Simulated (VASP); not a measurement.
The system is MgF2.

```
Mg F
1.0
     4.69760    0.00000    0.00000
     0.00000    4.69760    0.00000
     0.00000    0.00000    3.09307
Mg F
2 4
Direct
  0.00000 0.00000 0.00000
  0.50000 0.50000 0.50000
  0.30356 0.30356 0.00000
  0.19644 0.80356 0.50000
  0.69644 0.69644 0.00000
  0.80356 0.19644 0.50000
```

- Program: VASP 6.6.1
- Task: relaxation of cell and atoms
- Functional: r2SCAN
- Potentials or basis: VASP PAW PBE potentials, release 64 (Mg, F)
- Cutoff: 660 eV
- k mesh: 6 × 6 × 8
- Occupations: fermi-dirac, width 0.02 eV
- Spin: no spin polarisation

At the start: pressure -6.0 GPa; volume 11.38 Å³/atom.

Task: How do energy, volume and symmetry change on relaxing?

Result: Over 5 steps the energy falls by 13.2 meV/atom and the volume is 10.70 Å³/atom (-5.9 %); space group P4_2/mnm (No. 136, to 0.1 Å) before and after.

The path:
```csv
step,energy change (eV),largest force (eV/Å),pressure (GPa),volume (Å³)
1,0.0000,0.0356,-5.95,68.26
2,-0.0773,0.0932,0.27,64.16
3,-0.0774,0.0872,-0.03,64.33
4,-0.0787,0.0332,-0.01,64.26
5,-0.0789,0.0005,0.02,64.22
```

Final structure:
```
Mg F
1.0
     4.60130    0.00000    0.00000
     0.00000    4.60130    0.00000
     0.00000    0.00000    3.03319
Mg F
2 4
Direct
  0.00000 0.00000 0.00000
  0.50000 0.50000 0.50000
  0.30280 0.30280 0.00000
  0.19720 0.80280 0.50000
  0.69720 0.69720 0.00000
  0.80280 0.19720 0.50000
```

Caveat: the PAW data sets were made with another functional, which shifts forces and pressure a little.

Time and hardware: the r2SCAN cell relaxation behind this (6 atoms in its input) took 30 min (wall time) on one MPI rank of virtual AMD Turin. Launch command: `mpirun -np 1 vasp_std > vasp.out`. The host was shared with other jobs, which can slow a run.
